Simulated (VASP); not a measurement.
# Mo (P6/mmm) in VASP: a series of runs

Mo is run at these levels: LDA; tasks: single point.

Program: VASP 6.6.1. These are calculated values, not measurements. Logs are shortened: lines on timing, memory, paths and dates and some standing lists are left out, and cuts for length are marked.

## 1. The cell of the first run

It takes space group P6/mmm (No. 191, hexagonal). Conventional cell: a = 2.736 Å, b = 2.736 Å, c = 2.555 Å, α = 90.00°, β = 90.00°, γ = 120.00°. Mo (site symmetry 6/mmm) has 8 Mo at 2.56 to 2.74 Å within 3.4 Å.

This isn't the form of Mo at room conditions, which is bcc.

## 2. Single point, LDA

Input file INCAR:

```
SYSTEM = Mo
PREC = Accurate
ENCUT = 500
EDIFF = 1E-6
ISMEAR = -1
SIGMA = 0.1
LREAL = .FALSE.
LASPH = .TRUE.
NELM = 120
ALGO = Normal
ISIF = 2
LWAVE = .FALSE.
LCHARG = .FALSE.
NBANDS = 13
GGA_COMPAT = .FALSE.
```

Input file KPOINTS:

```
regular mesh
0
G
  13 13 12
  0 0 0
```

Input file POSCAR:

```
Mo
1.0
    2.7355104000      0.0000000000      0.0000000000
   -1.3677552000      2.3690215000      0.0000000000
    0.0000000000      0.0000000000      2.5551807000
Mo
1
Direct
    0.0000000000      0.0000000000      0.5000000000
```

Potentials or basis: VASP PAW LDA potentials, release 64 (Mo_sv).

Started as:

```sh
> cat potpaw_LDA.64/Mo_sv/POTCAR > POTCAR
> mpirun -np 1 vasp_std > vasp.out
```

OUTCAR:

```text
SYSTEM = Mo
   PREC = Accurate
   ENCUT = 500
   EDIFF = 1E-6
   ISMEAR = -1
   LREAL = .FALSE.
   LASPH = .TRUE.
   NELM = 120
   ISIF = 2

 ion  position               nearest neighbor table
   1  0.000  0.000  0.500-

  LATTYP: Found a hexagonal cell.
 ALAT       =     2.7355104000
 C/A-ratio  =     0.9340782254

  Lattice vectors:

 A1 = (   2.7355104000,   0.0000000000,   0.0000000000)
 A2 = (  -1.3677552000,   2.3690215000,   0.0000000000)
 A3 = (   0.0000000000,   0.0000000000,   2.5551807000)

Analysis of symmetry for initial positions (statically):
=====================================================================
 Subroutine PRICEL returns:
 Original cell was already a primitive cell.

 Routine SETGRP: Setting up the symmetry group for a
 hexagonal supercell.

 Subroutine GETGRP returns: Found 24 space group operations
 (whereof 24 operations were pure point group operations)
 out of a pool of 24 trial point group operations.

The static configuration has the point symmetry D_6h.

Analysis of symmetry for dynamics (positions and initial velocities):
=====================================================================
 Subroutine PRICEL returns:
 Original cell was already a primitive cell.

 Routine SETGRP: Setting up the symmetry group for a
 hexagonal supercell.

 Subroutine GETGRP returns: Found 24 space group operations
 (whereof 24 operations were pure point group operations)
 out of a pool of 24 trial point group operations.

The dynamic configuration has the point symmetry D_6h.

 Subroutine INISYM returns: Found 24 space group operations
 (whereof 24 operations are pure point group operations),
 and found     1 'primitive' translations

----------------------------------------------------------------------------------------

                                     Primitive cell

  volume of cell :      16.5588

  direct lattice vectors                    reciprocal lattice vectors
     2.735510400  0.000000000  0.000000000     0.365562492  0.211057603  0.000000000
    -1.367755200  2.369021500  0.000000000     0.000000000  0.422115207  0.000000000
     0.000000000  0.000000000  2.555180700     0.000000000  0.000000000  0.391361754

  length of vectors
     2.735510400  2.735510401  2.555180700     0.422115207  0.422115207  0.391361754

  position of ions in fractional coordinates (direct lattice)
     0.000000000  0.000000000  0.500000000

  ion indices of the primitive-cell ions
   primitive index   ion index
                 1           1

----------------------------------------------------------------------------------------

 KPOINTS: regular mesh

Automatic generation of k-mesh.
 Grid dimensions read from file:
 generate k-points for:   13   13   12

 Generating k-lattice:

  Cartesian coordinates                     Fractional coordinates (reciprocal lattice)
     0.028120192  0.016235200  0.000000000     0.076923077  0.000000000  0.000000000
     0.000000000  0.032470401  0.000000000     0.000000000  0.076923077  0.000000000
     0.000000000  0.000000000  0.032613479     0.000000000  0.000000000  0.083333333

  Length of vectors
     0.032470401  0.032470401  0.032613479

  Shift w.r.t. Gamma in fractional coordinates (k-lattice)
     0.000000000  0.000000000  0.000000000

 Subroutine IBZKPT returns following result:
 ===========================================

 Found    147 irreducible k-points:

 Following reciprocal coordinates:
            Coordinates               Weight
  0.000000  0.000000  0.000000      1.000000
  0.076923  0.000000  0.000000      6.000000
  0.153846  0.000000  0.000000      6.000000
  0.230769  0.000000  0.000000      6.000000
  0.307692  0.000000  0.000000      6.000000
  0.384615  0.000000  0.000000      6.000000
[... 16 lines left out ...]
  0.076923  0.000000  0.083333     12.000000
  0.153846  0.000000  0.083333     12.000000
 [... further k-points ...]
   k-points           NKPTS =    147   k-points in BZ     NKDIM =    147   number of bands    NBANDS=     13
   number of dos      NEDOS =    301   number of ions     NIONS =      1
   total plane-waves  NPLWV =   8000
   dimension x,y,z NGX =    20 NGY =   20 NGZ =   20
   dimension x,y,z NGXF=    40 NGYF=   40 NGZF=   40
   ions per type =               1
   NGX,Y,Z   is equivalent  to a cutoff of  12.15, 12.15, 13.01 a.u.
   NGXF,Y,Z  is equivalent  to a cutoff of  24.31, 24.31, 26.02 a.u.
 SYSTEM =  Mo
   PREC   = accura    normal or accurate (medium, high low for compatibility)
   ISTART =      0    job   : 0-new  1-cont  2-samecut
   ICHARG =      2    charge: 1-file 2-atom 10-const
   ISPIN  =      1    spin polarized calculation?
   LNONCOLLINEAR =      F non collinear calculations
   LSORBIT =      F    spin-orbit coupling
   LASPH  =      T    aspherical Exc in radial PAW
   ENCUT  =  500.0 eV  36.75 Ry    6.06 a.u.   4.99  4.99  4.66*2*pi/ulx,y,z
   NELM   =    120;   NELMIN=  2; NELMDL= -5     # of ELM steps
   EDIFF  = 0.1E-05   stopping-criterion for ELM
   LREAL  =      F    real-space projection
   EDIFFG = 0.1E-04   stopping-criterion for IOM
   NSW    =      0    number of steps for IOM
   IBRION =     -1    ionic relax: 0-MD 1-quasi-New 2-CG
   NFREE  =      0    steps in history (QN), initial steepest desc. (CG)
   ISIF   =      2    stress and relaxation
   ISYM   =      2    0-nonsym 1-usesym 2-fastsym
   POTIM  = 0.5000    time-step for ionic-motion
   TEBEG  =    0.0;   TEEND  =   0.0 temperature during run
   PSTRESS=    0.0 pullay stress
   NELECT =      14.0000    total number of electrons
   NUPDOWN=      -1.0000    fix difference up-down
   EMIN   =  10.00;   EMAX   =-10.00  energy-range for DOS
   EFERMI =   0.00;   METHOD = LEGACY
   ISMEAR =    -1;   SIGMA  =   0.10  broadening in eV -4-tet -1-fermi 0-gaus
   EFERMI_NEDOS =   21; number of points for ismear=-14 and -15
   IALGO  =     38    algorithm
   IMIX   =      4    mixing-type and parameters
     AMIX     =   0.40;   BMIX     =  1.00
     AMIX_MAG =   1.60;   BMIX_MAG =  1.00
  volume/ion in A,a.u.               =      16.56       111.74
  Fermi-wavevector in a.u.,A,eV,Ry     =   1.548013  2.925320 32.604229  2.396343
  Thomas-Fermi vector in A             =   2.653024
   LORBIT       =      0    0 simple, 1 ext, 2 COOP (PROOUT), +10 PAW based schemes
   GGA     = CA    functional components
   LHFCALC =     F    Hartree Fock is set to
   AEXX    =    0.0000 exact exchange contribution
   IVDW    =     0    specifies the selected vdW correction
   LEPSILON=     F    determine dielectric tensor
   LRPA    =     F    only Hartree local field effects (RPA)
 non-spin polarized calculation
  energy-cutoff  :      500.00
  volume of cell :       16.56
 maximum number of plane-waves:       435
 NGX is ok and might be reduce to    20

 number of electron      14.0000002 magnetization

 Free energy of the ion-electron system (eV)
  ---------------------------------------------------
  ext. energy  EPLUGINS =         0.00000000
  ---------------------------------------------------
  free energy    TOTEN  =       -11.22574506 eV

  energy without entropy =      -11.18773832  energy(sigma->0) =      -11.20674169

 E-fermi :  11.4209     XC(G=0): -13.1916

 val. band max:       11.4147341569   @ k =   0.3846   0.0769   0.3333
 cond. band min:      11.4371538276   @ k =   0.2308   0.2308   0.4167
 fundamental gap:      0.0224196708
 Fermi energy:        11.4209024054

 k-point     1 :       0.0000    0.0000    0.0000
  band No.  band energies     occupation
      1     -49.2659      2.00000
      2     -22.7104      2.00000
      3     -22.7104      2.00000
      4     -22.6749      2.00000
      5       4.6509      2.00000
      6       7.0944      2.00000
      7      10.5232      1.99975
      8      10.5232      1.99975
      9      15.5199      0.00000
     10      15.5199      0.00000
     11      24.4661      0.00000
     12      27.1479      0.00000
     13      31.8622      0.00000

 k-point     2 :       0.0769    0.0000    0.0000
  band No.  band energies     occupation
      1     -49.2530      2.00000
      2     -22.7957      2.00000
      3     -22.7294      2.00000
      4     -22.6659      2.00000
      5       4.8810      2.00000
      6       7.1955      2.00000
      7      10.2976      1.99997
      8      10.7372      1.99786
      9      15.2684      0.00000
     10      15.4786      0.00000
     11      24.9928      0.00000
     12      27.6132      0.00000
     13      30.6768      0.00000

 k-point     3 :       0.1538    0.0000    0.0000
  band No.  band energies     occupation
      1     -49.2171      2.00000
      2     -23.0284      2.00000
      3     -22.7819      2.00000
      4     -22.6411      2.00000
      5       5.4966      2.00000
      6       7.4748      2.00000
      7       9.8098      2.00000
      8      11.3625      1.28416
      9      14.6425      0.00000
     10      15.3659      0.00000
     11      26.2169      0.00000
     12      28.7694      0.00000
     13      28.8462      0.00000
[... 305 lines left out ...]
 k-point    23 :       0.0769    0.0000    0.0833
  band No.  band energies     occupation
      1     -49.2370      2.00000
      2     -22.7953      2.00000
      3     -22.7804      2.00000
      4     -22.7187      2.00000
      5       5.0943      2.00000
      6       7.4582      2.00000
      7      10.3500      1.99996
      8      10.7863      1.99650
      9      14.9673      0.00000
     10      15.1804      0.00000
     11      25.1188      0.00000
     12      26.5653      0.00000
     13      31.4027      0.00000

 k-point    24 :       0.1538    0.0000    0.0833
  band No.  band energies     occupation
      1     -49.2012      2.00000
      2     -23.0168      2.00000
      3     -22.7710      2.00000
      4     -22.7643      2.00000
      5       5.7114      2.00000
      6       7.7236      2.00000
      7       9.8662      2.00000
      8      11.4081      1.06369
      9      14.3345      0.00000
     10      15.0573      0.00000
     11      26.3273      0.00000
     12      27.5718      0.00000
     13      29.6199      0.00000

 [... further k-points ...]

------------------------ aborting loop because EDIFF is reached ----------------------------------------

  FORCE on cell =-STRESS in cart. coord.  units (eV):
  Direction    XX          YY          ZZ          XY          YZ          ZX
  --------------------------------------------------------------------------------------
  -------------------------------------------------------------------------------------
  Total       -0.4918743     -0.4918743     -1.2377482      0.0000000     -0.0000000      0.0000000
  in kB      -47.5921950    -47.5921951   -119.7605771      0.0000000     -0.0000000      0.0000000
  external PRESSURE =     -71.6483224 kB  Pullay stress =       0.0000000 kB

 VOLUME and BASIS-vectors are now :
 -----------------------------------------------------------------------------
  energy-cutoff  :      500.00
  volume of cell :       16.56
      direct lattice vectors                 reciprocal lattice vectors
     2.735510400  0.000000000  0.000000000     0.365562492  0.211057603  0.000000000
    -1.367755200  2.369021500  0.000000000     0.000000000  0.422115207  0.000000000
     0.000000000  0.000000000  2.555180700     0.000000000  0.000000000  0.391361754

 POSITION                                       TOTAL-FORCE (eV/Angst)
 -----------------------------------------------------------------------------------
      0.00000      0.00000      1.27759         0.000000      0.000000      0.000000
 -----------------------------------------------------------------------------------
    total drift:                               -0.000000      0.000000     -0.000000

  FREE ENERGIE OF THE ION-ELECTRON SYSTEM (eV)
  ---------------------------------------------------
  free  energy   TOTEN  =       -11.2257450587 eV

  energy  without entropy=      -11.1877383154  energy(sigma->0) =      -11.20674169
```

Run time: 17 s. Hardware: 1 thread of Intel Xeon 8481C, shared host; peak memory 0.14 GiB.

What came out:

```
Free energy            : -11.2257 eV
Pressure               : -7.2 GPa
Band gap on the k mesh : zero (bands 7 and 8 overlap by 1.88 eV)
```

Stress tensor (GPa, compression positive):
```
 -4.76   0.00   0.00
  0.00  -4.76   0.00
  0.00   0.00 -11.98
```

Caveat: the stress differs along the axes, from -12 to -5 GPa.

## 3. Single point, LDA, non-collinear spin, zero start, spin-orbit coupling

Input file INCAR:

```
  PREC = Accurate
  ENCUT = 500
  EDIFF = 1E-6
  ISMEAR = -1
  SIGMA = 0.1
  LREAL = F
  LASPH = T
  NELM = 200
  ALGO = Normal
  ISIF = 2
  LWAVE = F
  LCHARG = T
  MAGMOM = 0 0 0
  LORBIT = 11
  LSORBIT = T
  GGA_COMPAT = F
  LORBMOM = T
  LMAXMIX = 4
  GGA = CA
  LVHAR = T
  NBANDS = 25
```

Input file KPOINTS:

```
regular mesh
0
Gamma
  13 13 12
```

POSCAR is that of step 2.

Potentials or basis: VASP PAW LDA potentials, release 64 (Mo_sv).

Started as:

```sh
> cat potpaw_LDA.64/Mo_sv/POTCAR > POTCAR
> mpirun -np 1 vasp_ncl > vasp.out
```

It took 89 s on 1 thread of Intel Xeon 8481C, shared host; peak memory 0.2 GiB.

The run converged. Its results:

```
Free energy                                           : -11.3349 eV
Pressure                                              : -7.1 GPa
Net moment                                            : 0.00 μB per cell
Valence electrons inside the program's atomic spheres : Mo 12.61
```

Stress tensor (GPa, compression positive):
```
 -4.69   0.00   0.00
  0.00  -4.69   0.00
  0.00   0.00 -11.84
```

Moments on the atoms (μB; x, y, z):
```
Mo  0.00 0.00 0.00
```

Caveat: the stress differs along the axes, from -12 to -5 GPa.

The gap in the log of VASP goes by the Fermi energy; the results here count the filled bands.